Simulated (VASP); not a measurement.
# W3C in VASP: further runs

The runs below take W3C through relaxation of the atoms, with LDA.

Everything below comes from runs of VASP 6.6.1. Logs are shortened: lines on timing, memory, paths and dates and some standing lists are left out, and cuts for length are marked.

**1. The cell of the first run**

The cell holds a slab with vacuum, 4 atoms: a = 2.809 Å, b = 2.809 Å, c = 19.357 Å, α = 90.00°, β = 90.00°, γ = 90.00°.

**2. Relaxation of the atoms, LDA**

INCAR reads:

```
SYSTEM = W3C
PREC = Accurate ; ENCUT = 520
EDIFF = 1E-7 ; ISMEAR = 0
SIGMA = 0.1 ; LREAL = .FALSE.
LASPH = .TRUE. ; NELM = 100
ALGO = Normal ; ISIF = 2
LWAVE = .FALSE. ; LCHARG = .FALSE.
LDIPOL = .TRUE. ; IDIPOL = 3
DIPOL = 0.5 0.5 0.353 ; GGA = CA
IBRION = 2 ; NSW = 36
EDIFFG = -0.025
```

KPOINTS reads:

```
regular mesh
0
G
  9 9 1
  0 0 0
```

POSCAR reads:

```
W3C
1.0
    2.8093052381      0.0000000000      0.0000000000
    0.0000000000      2.8093052381      0.0000000000
    0.0000000000      0.0000000000     19.3572602846
W C
3 1
Selective dynamics
Direct
    0.5000000000      0.5000000000      0.2066408129  F F F
    0.0000000000      0.0000000000      0.3062710168  F F F
    0.5000000000      0.5000000000      0.4059076630  F F F
    0.5000000000      0.8333333333      0.4937300085  F F T
```

Potentials or basis: VASP PAW LDA potentials, release 64 (W_sv, C).

The run is started by

```bash
$ cat potpaw_LDA.64/W_sv/POTCAR potpaw_LDA.64/C/POTCAR > POTCAR
$ mpirun -np 1 vasp_std > vasp.out
```

OUTCAR:

```text
SYSTEM = W3C
   PREC = Accurate
   ENCUT = 520
   EDIFF = 1E-7
   ISMEAR = 0
   LREAL = .FALSE.
   LASPH = .TRUE.
   NELM = 100
   ISIF = 2
   GGA = CA
   IBRION = 2
   NSW = 36
   EDIFFG = -0.025

 ion  position               nearest neighbor table
   1  0.500  0.500  0.207-   2 2.77   2 2.77   2 2.77   2 2.77
   2  0.000  0.000  0.306-   1 2.77   1 2.77   1 2.77   1 2.77   3 2.77   3 2.77   3 2.77   3 2.77

   3  0.500  0.500  0.406-   4 1.94   4 2.53   2 2.77   2 2.77   2 2.77   2 2.77
   4  0.500  0.833  0.494-   3 1.94   3 2.53

  LATTYP: Found a simple tetragonal cell.
 ALAT       =     2.8093052381
 C/A-ratio  =     6.8904083551

  Lattice vectors:

 A1 = (   2.8093052381,   0.0000000000,   0.0000000000)
 A2 = (   0.0000000000,   2.8093052381,   0.0000000000)
 A3 = (   0.0000000000,   0.0000000000,  19.3572602846)

Analysis of symmetry for initial positions (statically):
=====================================================================
 Subroutine PRICEL returns:
 Original cell was already a primitive cell.

 Routine SETGRP: Setting up the symmetry group for a
 simple tetragonal supercell.

 Subroutine GETGRP returns: Found  2 space group operations
 (whereof  2 operations were pure point group operations)
 out of a pool of 16 trial point group operations.

The static configuration has the point symmetry C_1h.

Analysis of symmetry for dynamics (positions and initial velocities):
=====================================================================
 Subroutine PRICEL returns:
 Original cell was already a primitive cell.

 Routine SETGRP: Setting up the symmetry group for a
 simple tetragonal supercell.

 Subroutine GETGRP returns: Found  2 space group operations
 (whereof  2 operations were pure point group operations)
 out of a pool of 16 trial point group operations.

The dynamic configuration has the point symmetry C_1h.

Analysis of constrained symmetry for selective dynamics:
=====================================================================
 Subroutine PRICEL returns:
 Original cell was already a primitive cell.

 Routine SETGRP: Setting up the symmetry group for a
[... 119 lines left out ...]
   PSTRESS=    0.0 pullay stress
   NELECT =      46.0000    total number of electrons
   NUPDOWN=      -1.0000    fix difference up-down
   EMIN   =  10.00;   EMAX   =-10.00  energy-range for DOS
   EFERMI =   0.00;   METHOD = LEGACY
   ISMEAR =     0;   SIGMA  =   0.10  broadening in eV -4-tet -1-fermi 0-gaus
   EFERMI_NEDOS =   21; number of points for ismear=-14 and -15
   IALGO  =     38    algorithm
   IMIX   =      4    mixing-type and parameters
     AMIX     =   0.40;   BMIX     =  1.00
     AMIX_MAG =   1.60;   BMIX_MAG =  1.00
  volume/ion in A,a.u.               =      38.19       257.74
  Fermi-wavevector in a.u.,A,eV,Ry     =   1.097270  2.073540 16.381436  1.204002
  Thomas-Fermi vector in A             =   2.233627
   LORBIT       =      0    0 simple, 1 ext, 2 COOP (PROOUT), +10 PAW based schemes
   GGA     = CA    functional components
   LHFCALC =     F    Hartree Fock is set to
   AEXX    =    0.0000 exact exchange contribution
   IVDW    =     0    specifies the selected vdW correction
   LEPSILON=     F    determine dielectric tensor
   LRPA    =     F    only Hartree local field effects (RPA)
 conjugate gradient relaxation of ions
 non-spin polarized calculation
 Gauss-broadening in eV      SIGMA  =   0.10
  energy-cutoff  :      520.00
  volume of cell :      152.77
 maximum number of plane-waves:      4159
 NGX is ok and might be reduce to    24

 dipolmoment           0.000000      0.000000     -0.269350 electrons x Angstroem

--------------------------------------- Ionic step        1  -------------------------------------------

 number of electron      46.0000006 magnetization

 Free energy of the ion-electron system (eV)
  ---------------------------------------------------
  ext. energy  EPLUGINS =         0.00000000
  ---------------------------------------------------
  free energy    TOTEN  =       -44.56434426 eV

  energy without entropy =      -44.52486960  energy(sigma->0) =      -44.54460693

------------------------ aborting loop because EDIFF is reached ----------------------------------------

  FORCE on cell =-STRESS in cart. coord.  units (eV):
  Direction    XX          YY          ZZ          XY          YZ          ZX
  --------------------------------------------------------------------------------------
  -------------------------------------------------------------------------------------
  Total       -1.6975217     -5.3738939     -3.1413279      0.0000000     -0.5037633      0.0000000
  in kB      -17.8026305    -56.3583050    -32.9444379      0.0000000     -5.2831794      0.0000000
  external PRESSURE =     -35.7017911 kB  Pullay stress =       0.0000000 kB
[... 215 lines left out ...]
--------------------------------------- Ionic step        7  -------------------------------------------

 number of electron      46.0000006 magnetization

 dipolmoment           0.000000      0.000000      0.083748 electrons x Angstroem

 Free energy of the ion-electron system (eV)
  ---------------------------------------------------
  ext. energy  EPLUGINS =         0.00000000
  ---------------------------------------------------
  free energy    TOTEN  =       -44.75405983 eV

  energy without entropy =      -44.72410401  energy(sigma->0) =      -44.73908192

 E-fermi :  -0.0510     XC(G=0):  -5.9587

 val. band max:       -0.0609301705   @ k =   0.2222   0.2222   0.0000
 cond. band min:      -0.0458727954   @ k =   0.3333   0.2222   0.0000
 fundamental gap:      0.0150573751
 Fermi energy:        -0.0509865796

 k-point     1 :       0.0000    0.0000    0.0000
  band No.  band energies     occupation
      1     -73.3493      2.00000
      2     -73.0782      2.00000
      3     -72.8237      2.00000
      4     -38.2284      2.00000
      5     -37.7464      2.00000
      6     -37.5022      2.00000
[... 709 lines left out ...]
     26       2.1383      0.00000
     27       2.4553      0.00000

 [... further k-points ...]

------------------------ aborting loop because EDIFF is reached ----------------------------------------

 vacuum level on the upper side and lower side of the slab       (xc-potential included)         0.854        -1.072

  FORCE on cell =-STRESS in cart. coord.  units (eV):
  Direction    XX          YY          ZZ          XY          YZ          ZX
  --------------------------------------------------------------------------------------
  -------------------------------------------------------------------------------------
  Total       -0.3150328     -3.4511905      1.0491569      0.0000000      1.4139353      0.0000000
  in kB       -3.3038824    -36.1940984     11.0029536      0.0000000     14.8285395      0.0000000
  external PRESSURE =      -9.4983424 kB  Pullay stress =       0.0000000 kB
[... 19 lines left out ...]
  FREE ENERGIE OF THE ION-ELECTRON SYSTEM (eV)
  ---------------------------------------------------
  free  energy   TOTEN  =       -44.7540598273 eV

  energy  without entropy=      -44.7241040100  energy(sigma->0) =      -44.73908192

 reached required accuracy - stopping structural energy minimisation

 vacuum level on the upper side and lower side of the slab         6.669         4.684
```

It took 19 min on 1 thread of Intel Xeon 8259CL, shared host; peak memory 0.28 GiB.

Results:

```yaml
Free_energy: -44.7541 eV
Energy_gained_by_relaxing: 47.4 meV/atom
Ionic_steps: 7
Band_gap_on_the_k_mesh: zero (bands 23 and 24 overlap by 0.76 eV)
```

The path:
| step | energy change (eV) | largest force on free atoms (eV/Å) | pressure (GPa) |
| --- | --- | --- | --- |
| 1 | 0.0000 | 2.2139 | -3.57 |
| 2 | -0.1696 | 0.8440 | -1.83 |
| 3 | -0.1897 | 0.0363 | -0.89 |
| 4 | -0.1897 | 0.0265 | -0.95 |
| 5 | -0.1897 | 0.0260 | -0.95 |
| 6 | -0.1897 | 0.0252 | -0.95 |
| 7 | -0.1897 | 0.0250 | -0.95 |

Final structure:
```cif
data_structure
_symmetry_space_group_name_H-M 'P 1'
_symmetry_Int_Tables_number 1
_cell_length_a 2.8093
_cell_length_b 2.8093
_cell_length_c 19.3573
_cell_angle_alpha 90.000
_cell_angle_beta 90.000
_cell_angle_gamma 90.000
_cell_volume 152.77
loop_
_atom_site_label
_atom_site_type_symbol
_atom_site_fract_x
_atom_site_fract_y
_atom_site_fract_z
_atom_site_occupancy
W1 W 0.50000 0.50000 0.20664 1
W2 W 0.00000 0.00000 0.30627 1
W3 W 0.50000 0.50000 0.40591 1
C1 C 0.50000 0.83333 0.48589 1
```

Levels at points of the mesh, in eV from the Fermi level:
```csv
k point,band 20,band 21,band 22,band 23,band 24,band 25,band 26,band 27
"(0.00, 0.00, 0.00)",-1.36,-0.70,-0.43,0.28,0.85,1.32,1.70,2.50
```

Caveat: spin-orbit coupling is left out, which moves the levels of the heavy elements.

**3. Relaxation of the atoms, LDA**

INCAR reads:

```
SYSTEM = W3C
ALGO = Normal ; DIPOL = 0.5 0.5 0.346
EDIFF = 1E-7 ; EDIFFG = -0.025
ENCUT = 520 ; GGA = CA
IBRION = 2 ; IDIPOL = 3
ISIF = 2 ; ISMEAR = 0
LASPH = .TRUE. ; LCHARG = .FALSE.
LDIPOL = .TRUE. ; LREAL = .FALSE.
LWAVE = .FALSE. ; NELM = 80
NSW = 36 ; PREC = Accurate
SIGMA = 0.1
```

KPOINTS reads:

```
k-points
0
G
  9 9 1
  0 0 0
```

POSCAR: that of step 2 with these lines changed.

```diff
@@ -12,2 +12,2 @@
     0.5000000000      0.5000000000      0.4059076630  F F F
-    0.5000000000      0.8333333333      0.4937300085  F F T
+    0.8333333333      1.0000000000      0.4668667028  F F T
```

Potentials or basis: VASP PAW LDA potentials, release 64 (W_sv, C).

The run is started by

```bash
$ cat potpaw_LDA.64/W_sv/POTCAR potpaw_LDA.64/C/POTCAR > POTCAR
$ mpirun -np 1 vasp_std > vasp.out
```

Wall time 16 min (1 thread of Intel Xeon 8259CL, shared host); peak memory 0.28 GiB.

It converged, with:

- Free energy: -46.7739 eV
- Energy gained by relaxing: 168.1 meV/atom
- Ionic steps: 4
- Band gap on the k mesh: zero (bands 23 and 24 overlap by 1.53 eV)

Step by step:
| step | energy change (eV) | largest force on free atoms (eV/Å) | pressure (GPa) |
| --- | --- | --- | --- |
| 1 | 0.0000 | 3.2795 | -1.92 |
| 2 | -0.4367 | 2.1485 | 0.25 |
| 3 | -0.6707 | 0.1917 | 3.42 |
| 4 | -0.6724 | 0.0175 | 3.76 |

Final structure:
```
CELL_PARAMETERS angstrom
2.80931 0.00000 0.00000
0.00000 2.80931 0.00000
0.00000 0.00000 19.35726
ATOMIC_POSITIONS crystal
W 0.50000 0.50000 0.20664
W 0.00000 0.00000 0.30627
W 0.50000 0.50000 0.40591
C 0.83333 0.00000 0.44769
```

Levels at points of the mesh, in eV from the Fermi level:
| k point | band 19 | band 20 | band 21 | band 22 | band 23 | band 24 | band 25 | band 26 | band 27 |
| --- | --- | --- | --- | --- | --- | --- | --- | --- | --- |
| (0.00, 0.00, 0.00) | -2.61 | -1.75 | -0.96 | -0.42 | 0.09 | 0.94 | 1.21 | 1.78 | 2.15 |

Caveat: spin-orbit coupling is left out, which moves the levels of the heavy elements.
